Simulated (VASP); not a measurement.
# Zr2Si (F-43m) in VASP: further runs

Runs on Zr2Si. Level: PBE. Tasks: single point.

Program: VASP 6.6.1. These are calculated values, not measurements. Logs are shortened: lines on timing, memory, paths and dates and some standing lists are left out, and cuts for length are marked.

### Step 1. The cell of the first run

The structure is cubic, space group F-43m (No. 216). Conventional cell: a = 6.624 Å, b = 6.624 Å, c = 6.624 Å, α = 90.00°, β = 90.00°, γ = 90.00°. Within 3.8 Å of Zr (site symmetry -43m) lie 4 Si at 2.87 Å and 4 Zr at 2.87 Å. Within 3.8 Å of Zr (site symmetry -43m) lie 4 Zr at 2.87 Å and 6 Si at 3.31 Å. Si (site symmetry -43m) has 10 Zr at 2.87 to 3.31 Å within 3.8 Å.

The cell was generated, and may not be a known phase.

### Step 2. Single point, PBE, collinear spin

INCAR

```
SYSTEM = Zr2Si
PREC = Accurate ; ENCUT = 520
EDIFF = 1E-6 ; ISMEAR = 0
SIGMA = 0.1 ; LREAL = .False.
LASPH = .True. ; NELM = 150
ALGO = Normal ; ISIF = 2
LWAVE = .False. ; LCHARG = .False.
ISPIN = 2 ; MAGMOM = 0.98 1.21 0
LORBIT = 11 ; LMAXMIX = 4
GGA = PE ; NBANDS = 25
```

KPOINTS

```
regular mesh
0
Gamma
  12 12 12
  0 0 0
```

POSCAR

```
Zr2Si
1.0
    0.0000000000      3.3120570146      3.3120570146
    3.3120570146      0.0000000000      3.3120570146
    3.3120570146      3.3120570146      0.0000000000
Zr Si
2 1
Direct
    0.0000000000      0.0000000000      0.0000000000
    0.2500000000      0.2500000000      0.2500000000
    0.7500000000      0.7500000000      0.7500000000
```

Potentials or basis: VASP PAW PBE potentials, release 64 (Zr_sv, Si).

The run is started by

```bash
> cat potpaw_PBE.64/Zr_sv/POTCAR potpaw_PBE.64/Si/POTCAR > POTCAR
> mpirun -np 1 vasp_std > vasp.out
```

OUTCAR:

```text
SYSTEM = Zr2Si
   PREC = Accurate
   ENCUT = 520
   EDIFF = 1E-6
   ISMEAR = 0
   LREAL = .False.
   LASPH = .True.
   NELM = 150
   ISIF = 2
   ISPIN = 2
   LORBIT = 11
   GGA = PE

 ion  position               nearest neighbor table
   1  0.000  0.000  0.000-   3 2.87   3 2.87   3 2.87   2 2.87   2 2.87   2 2.87   3 2.87   2 2.87

   2  0.250  0.250  0.250-   1 2.87   1 2.87   1 2.87   1 2.87   3 3.31   3 3.31   3 3.31   3 3.31
                             3 3.31   3 3.31
   3  0.750  0.750  0.750-   1 2.87   1 2.87   1 2.87   1 2.87   2 3.31   2 3.31   2 3.31   2 3.31
                             2 3.31   2 3.31

  LATTYP: Found a face centered cubic cell.
 ALAT       =     6.6241140292

  Lattice vectors:

 A1 = (   0.0000000000,   3.3120570146,   3.3120570146)
 A2 = (   3.3120570146,   0.0000000000,   3.3120570146)
 A3 = (   3.3120570146,   3.3120570146,   0.0000000000)

Analysis of symmetry for initial positions (statically):
=====================================================================
 Subroutine PRICEL returns:
 Original cell was already a primitive cell.

 Routine SETGRP: Setting up the symmetry group for a
 face centered cubic supercell.

 Subroutine GETGRP returns: Found 24 space group operations
 (whereof 24 operations were pure point group operations)
 out of a pool of 48 trial point group operations.

The static configuration has the point symmetry T_d .

Analysis of symmetry for dynamics (positions and initial velocities):
=====================================================================
 Subroutine PRICEL returns:
 Original cell was already a primitive cell.

 Routine SETGRP: Setting up the symmetry group for a
 face centered cubic supercell.

 Subroutine GETGRP returns: Found 24 space group operations
 (whereof 24 operations were pure point group operations)
 out of a pool of 48 trial point group operations.

The dynamic configuration has the point symmetry T_d .

Analysis of structural, dynamic, and magnetic symmetry:
=====================================================================
 Subroutine PRICEL returns:
 Original cell was already a primitive cell.

 Routine SETGRP: Setting up the symmetry group for a
 face centered cubic supercell.

 Subroutine GETGRP returns: Found 24 space group operations
 (whereof 24 operations were pure point group operations)
 out of a pool of 48 trial point group operations.

The overall configuration has the point symmetry T_d .

 Subroutine INISYM returns: Found 24 space group operations
 (whereof 24 operations are pure point group operations),
 and found     1 'primitive' translations

----------------------------------------------------------------------------------------

                                     Primitive cell

  volume of cell :      72.6647

  direct lattice vectors                    reciprocal lattice vectors
     0.000000000  3.312057015  3.312057015    -0.150963585  0.150963585  0.150963585
     3.312057015  0.000000000  3.312057015     0.150963585 -0.150963585  0.150963585
     3.312057015  3.312057015  0.000000000     0.150963585  0.150963585 -0.150963585

  length of vectors
     4.683955949  4.683955949  4.683955949     0.261476599  0.261476599  0.261476599

  position of ions in fractional coordinates (direct lattice)
     0.000000000  0.000000000  0.000000000
     0.250000000  0.250000000  0.250000000
     0.750000000  0.750000000  0.750000000

  ion indices of the primitive-cell ions
   primitive index   ion index
                 1           1
                 2           2
                 3           3

----------------------------------------------------------------------------------------

 KPOINTS: regular mesh

Automatic generation of k-mesh.
 Grid dimensions read from file:
 generate k-points for:   12   12   12

 Generating k-lattice:

  Cartesian coordinates                     Fractional coordinates (reciprocal lattice)
    -0.012580299  0.012580299  0.012580299     0.083333333  0.000000000  0.000000000
     0.012580299 -0.012580299  0.012580299     0.000000000  0.083333333  0.000000000
     0.012580299  0.012580299 -0.012580299     0.000000000  0.000000000  0.083333333

  Length of vectors
     0.021789717  0.021789717  0.021789717

  Shift w.r.t. Gamma in fractional coordinates (k-lattice)
     0.000000000  0.000000000  0.000000000

 Subroutine IBZKPT returns following result:
 ===========================================

 Found     72 irreducible k-points:

 Following reciprocal coordinates:
            Coordinates               Weight
  0.000000  0.000000  0.000000      1.000000
  0.083333  0.000000  0.000000      8.000000
  0.166667  0.000000  0.000000      8.000000
  0.250000  0.000000  0.000000      8.000000
  0.333333  0.000000  0.000000      8.000000
  0.416667  0.000000  0.000000      8.000000
[... 16 lines left out ...]
  0.500000  0.166667  0.000000     24.000000
 -0.416667  0.166667  0.000000     24.000000
 [... further k-points ...]
   k-points           NKPTS =     72   k-points in BZ     NKDIM =     72   number of bands    NBANDS=     25
   number of dos      NEDOS =    301   number of ions     NIONS =      3
   total plane-waves  NPLWV =  46656
   dimension x,y,z NGX =    36 NGY =   36 NGZ =   36
   dimension x,y,z NGXF=    72 NGYF=   72 NGZF=   72
   ions per type =               2   1
   NGX,Y,Z   is equivalent  to a cutoff of  12.78, 12.78, 12.78 a.u.
   NGXF,Y,Z  is equivalent  to a cutoff of  25.55, 25.55, 25.55 a.u.
 SYSTEM =  Zr2Si
   PREC   = accura    normal or accurate (medium, high low for compatibility)
   ISTART =      0    job   : 0-new  1-cont  2-samecut
   ICHARG =      2    charge: 1-file 2-atom 10-const
   ISPIN  =      2    spin polarized calculation?
   LNONCOLLINEAR =      F non collinear calculations
   LSORBIT =      F    spin-orbit coupling
   LASPH  =      T    aspherical Exc in radial PAW
   ENCUT  =  520.0 eV  38.22 Ry    6.18 a.u.   8.71  8.71  8.71*2*pi/ulx,y,z
   NELM   =    150;   NELMIN=  2; NELMDL= -5     # of ELM steps
   EDIFF  = 0.1E-05   stopping-criterion for ELM
   LREAL  =      F    real-space projection
[... 7 lines left out ...]
   TEBEG  =    0.0;   TEEND  =   0.0 temperature during run
   PSTRESS=    0.0 pullay stress
   NELECT =      28.0000    total number of electrons
   NUPDOWN=      -1.0000    fix difference up-down
   EMIN   =  10.00;   EMAX   =-10.00  energy-range for DOS
   EFERMI =   0.00;   METHOD = LEGACY
   ISMEAR =     0;   SIGMA  =   0.10  broadening in eV -4-tet -1-fermi 0-gaus
   EFERMI_NEDOS =   21; number of points for ismear=-14 and -15
   IALGO  =     38    algorithm
   IMIX   =      4    mixing-type and parameters
     AMIX     =   0.40;   BMIX     =  1.00
     AMIX_MAG =   1.60;   BMIX_MAG =  1.00
  volume/ion in A,a.u.               =      24.22       163.46
  Fermi-wavevector in a.u.,A,eV,Ry     =   1.191296  2.251223 19.309202  1.419186
  Thomas-Fermi vector in A             =   2.327361
   LORBIT       =     11    0 simple, 1 ext, 2 COOP (PROOUT), +10 PAW based schemes
   GGA     = PE    functional components
   LHFCALC =     F    Hartree Fock is set to
   AEXX    =    0.0000 exact exchange contribution
   IVDW    =     0    specifies the selected vdW correction
   LEPSILON=     F    determine dielectric tensor
   LRPA    =     F    only Hartree local field effects (RPA)
 spin polarized calculation
 Gauss-broadening in eV      SIGMA  =   0.10
  energy-cutoff  :      520.00
  volume of cell :       72.66
 maximum number of plane-waves:      1980
   NGX = 17   NGY = 17   NGZ = 17

 number of electron      28.0000000 magnetization       3.2661670

 Free energy of the ion-electron system (eV)
  ---------------------------------------------------
  ext. energy  EPLUGINS =         0.00000000
  ---------------------------------------------------
  free energy    TOTEN  =       -20.67613094 eV

  energy without entropy =      -20.66210658  energy(sigma->0) =      -20.66911876

 E-fermi :   7.0077     XC(G=0): -10.0822

 val. band max:        7.0076691020   @ k =   0.4167   0.2500   0.0000
 cond. band min:       7.0176855167   @ k =  -0.4167   0.3333   0.1667
 fundamental gap:      0.0100164146
 Fermi energy:         7.0077446618

 spin component 1

 k-point     1 :       0.0000    0.0000    0.0000
  band No.  band energies     occupation
      1     -42.1986      1.00000
      2     -41.6701      1.00000
      3     -20.4920      1.00000
      4     -20.4920      1.00000
      5     -20.4920      1.00000
      6     -19.7164      1.00000
[... 17 lines left out ...]
     24      15.0299      0.00000
     25      15.7034      0.00000
[... 621 lines left out ...]
      3     -20.6222      1.00000
      4     -20.5768      1.00000
      5     -20.4122      1.00000
      6     -19.8050      1.00000
[... 17 lines left out ...]
     24      13.7583      0.00000
     25      14.0103      0.00000

 [... further k-points ...]

 spin component 2

 k-point     1 :       0.0000    0.0000    0.0000
  band No.  band energies     occupation
      1     -41.4842      1.00000
      2     -41.0850      1.00000
      3     -19.6488      1.00000
      4     -19.6488      1.00000
      5     -19.6488      1.00000
      6     -19.0122      1.00000
[... 17 lines left out ...]
     24      15.8185      0.00000
     25      16.4175      0.00000
[... 621 lines left out ...]
      3     -19.7846      1.00000
      4     -19.7370      1.00000
      5     -19.5748      1.00000
      6     -19.0960      1.00000
[... 17 lines left out ...]
     24      14.2486      0.00000
     25      14.4552      0.00000

 [... further k-points ...]

------------------------ aborting loop because EDIFF is reached ----------------------------------------

  FORCE on cell =-STRESS in cart. coord.  units (eV):
  Direction    XX          YY          ZZ          XY          YZ          ZX
  --------------------------------------------------------------------------------------
  -------------------------------------------------------------------------------------
  Total        0.0087934      0.0087934      0.0087934     -0.0000000     -0.0000000      0.0000000
  in kB        0.1938854      0.1938854      0.1938854     -0.0000000     -0.0000000      0.0000000
  external PRESSURE =       0.1938854 kB  Pullay stress =       0.0000000 kB

 VOLUME and BASIS-vectors are now :
 -----------------------------------------------------------------------------
  energy-cutoff  :      520.00
  volume of cell :       72.66
      direct lattice vectors                 reciprocal lattice vectors
     0.000000000  3.312057015  3.312057015    -0.150963585  0.150963585  0.150963585
     3.312057015  0.000000000  3.312057015     0.150963585 -0.150963585  0.150963585
     3.312057015  3.312057015  0.000000000     0.150963585  0.150963585 -0.150963585

 POSITION                                       TOTAL-FORCE (eV/Angst)
 -----------------------------------------------------------------------------------
      0.00000      0.00000      0.00000         0.000000      0.000000      0.000000
      1.65603      1.65603      1.65603        -0.000000     -0.000000     -0.000000
      4.96809      4.96809      4.96809         0.000000      0.000000      0.000000
 -----------------------------------------------------------------------------------
    total drift:                                0.000000      0.000000      0.000000

  FREE ENERGIE OF THE ION-ELECTRON SYSTEM (eV)
  ---------------------------------------------------
  free  energy   TOTEN  =       -20.6761309391 eV

  energy  without entropy=      -20.6621065768  energy(sigma->0) =      -20.66911876

 total charge

# of ion       s       p       d       tot
------------------------------------------
    1        2.215   5.959   1.825  10.000
    2        2.204   5.929   1.766   9.899
    3        0.758   0.822   0.000   1.580
--------------------------------------------------
tot          5.178  12.710   3.591  21.479

 magnetization (x)

# of ion       s       p       d       tot
------------------------------------------
    1        0.043   0.051   0.886   0.980
    2        0.072   0.031   1.140   1.243
    3       -0.007  -0.038   0.000  -0.044
--------------------------------------------------
tot          0.109   0.044   2.026   2.179
```

Run time: 6.4 min. Hardware: 1 thread of Intel Xeon 8259CL, shared host; peak memory 0.37 GiB.

Results:

```yaml
Free_energy: -20.6761 eV
Pressure: 0.0 GPa
Net_moment: 3.27 μB per cell
Site_moments: Zr +0.98, +1.24; Si -0.04 μB
Valence_electrons_inside_the_program's_atomic_spheres: Zr 10.00, 9.90; Si 1.58
```

Levels at points of the mesh, in eV from the Fermi level:
Spin up:
| k point | band 14 | band 15 | band 16 | band 17 | band 18 | band 19 |
| --- | --- | --- | --- | --- | --- | --- |
| (0.00, 0.00, 0.00) | -1.48 | -0.01 | -0.01 | -0.01 | 1.43 | 4.34 |
| (0.50, 0.00, 0.00) | -0.89 | -0.76 | 1.48 | 1.48 | 2.00 | 2.82 |
| (0.50, 0.50, 0.00) | -1.45 | -0.16 | -0.16 | 0.67 | 1.14 | 2.26 |
Spin down:
```csv
k point,band 9,band 10,band 11,band 12,band 13,band 14,band 15,band 16
"(0.00, 0.00, 0.00)",-8.09,-1.43,-1.43,-1.43,-0.67,-0.67,1.24,1.24
"(0.50, 0.00, 0.00)",-7.05,-3.30,-2.16,-2.16,0.44,0.44,0.73,2.39
"(0.50, 0.50, 0.00)",-7.07,-2.94,-0.99,-0.99,-0.75,-0.21,1.16,1.16
```

### Step 3. Single point, PBE, collinear spin

INCAR

```
SYSTEM = Zr2Si
PREC     = Accurate       ! precision mode
ENCUT    = 520            ! plane-wave cutoff, eV
EDIFF    = 1E-7           ! SCF threshold, eV
ISMEAR   = 0              ! smearing method
SIGMA    = 0.1            ! smearing width, eV
LREAL    = .False.        ! projectors in reciprocal space
LASPH    = .True.         ! aspherical terms in the spheres
NELM     = 150            ! most SCF steps
ALGO     = Normal         ! electronic algorithm
ISIF     = 2              ! what is computed and relaxed
LWAVE    = .False.        ! write WAVECAR
LCHARG   = .False.        ! write CHGCAR
ISPIN    = 2              ! spin polarisation
MAGMOM   = 1.01 1.27 0    ! initial moments
LORBIT   = 11             ! projections on sites
LMAXMIX  = 4              ! l up to which the mixer works
GGA      = PE             ! functional
NBANDS   = 25             ! bands
```

KPOINTS

```
Automatic mesh
0
Gamma
  12 12 12
  0 0 0
```

POSCAR is that of step 2.

Potentials or basis: VASP PAW PBE potentials, release 64 (Zr_sv, Si).

The run is started by

```bash
> cat potpaw_PBE.64/Zr_sv/POTCAR potpaw_PBE.64/Si/POTCAR > POTCAR
> mpirun -np 1 vasp_std > vasp.out
```

Run time: 7.2 min. Hardware: 1 thread of Intel Xeon 8259CL, shared host; peak memory 0.37 GiB.

Results (log left out):

```
Free energy                                           : -20.6761 eV
Pressure                                              : 0.0 GPa
Net moment                                            : 3.27 μB per cell
Site moments                                          : Zr +0.98, +1.24; Si -0.04 μB
Valence electrons inside the program's atomic spheres : Zr 10.00, 9.90; Si 1.58
```

Levels at points of the mesh, in eV from the Fermi level:
Spin up:
```tsv
k point	band 13	band 14	band 15	band 16	band 17	band 18	band 19	band 20
(0.00, 0.00, 0.00)	-1.48	-1.48	-0.01	-0.01	-0.01	1.43	4.34	4.34
(0.50, 0.00, 0.00)	-0.89	-0.89	-0.76	1.48	1.48	2.00	2.82	2.82
(0.50, 0.50, 0.00)	-1.45	-1.45	-0.16	-0.16	0.67	1.14	2.26	3.22
```
Spin down:
```tsv
k point	band 8	band 9	band 10	band 11	band 12	band 13	band 14	band 15	band 16	band 17
(0.00, 0.00, 0.00)	-26.02	-8.09	-1.43	-1.43	-1.43	-0.67	-0.67	1.24	1.24	1.24
(0.50, 0.00, 0.00)	-25.94	-7.05	-3.30	-2.16	-2.16	0.44	0.44	0.73	2.39	2.39
(0.50, 0.50, 0.00)	-25.86	-7.07	-2.94	-0.99	-0.99	-0.75	-0.21	1.16	1.16	1.40
```
